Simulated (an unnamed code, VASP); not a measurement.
# NaRu in VASP and in the unnamed code

```
Na Ru
1.0
     0.00000    3.06710    3.06710
     3.06710    0.00000    3.06710
     3.06710    3.06710    0.00000
Na Ru
1 1
Direct
  0.00000 0.00000 0.00000
  0.25000 0.25000 0.25000
```

Alike in both runs: functional PBE; k mesh 16 × 16 × 16; occupations gaussian, width 0.1 eV; no spin polarisation.

The unnamed code relaxed the structure, and its values are those at the end. VASP's run is a single point on that final structure, the one shown.

|  | VASP | unnamed code |
| --- | --- | --- |
| version | VASP 6.6.1 | unnamed code |
| potentials or method | VASP PAW PBE potentials, release 64 (Na_pv, Ru_pv) | scalar-relativistic, plane waves, PAW |
| plane-wave cutoff (eV) | 520 | 420 |
| valence electrons in the cell | 21 | 25 |

```csv
,VASP,unnamed code,unnamed code less VASP
gap on the k mesh at the Fermi level (eV),none,none,-
pressure (GPa),0.0,0.0,-0.03
```

A gap of «none» marks a metal or a gap that the smearing closes. VASP's potentials hold 21 valence electrons a cell and the unnamed code's 25, so a difference there can come from the potentials and not from the codes.

How long it took:

- unnamed code: 21 s of wall time on 1 thread of an Intel Xeon Platinum 8488C (Sapphire Rapids), started by `dft run input.yaml --threads 1 --pin off --max-ram 2560MiB --backend cpu --events-out ev --progress --plain --runs-dir out`.

Each run was timed once on a host shared with other jobs, which can slow it. The unnamed code's time covers its whole relaxation, of 2 steps. The unnamed code was a development build.
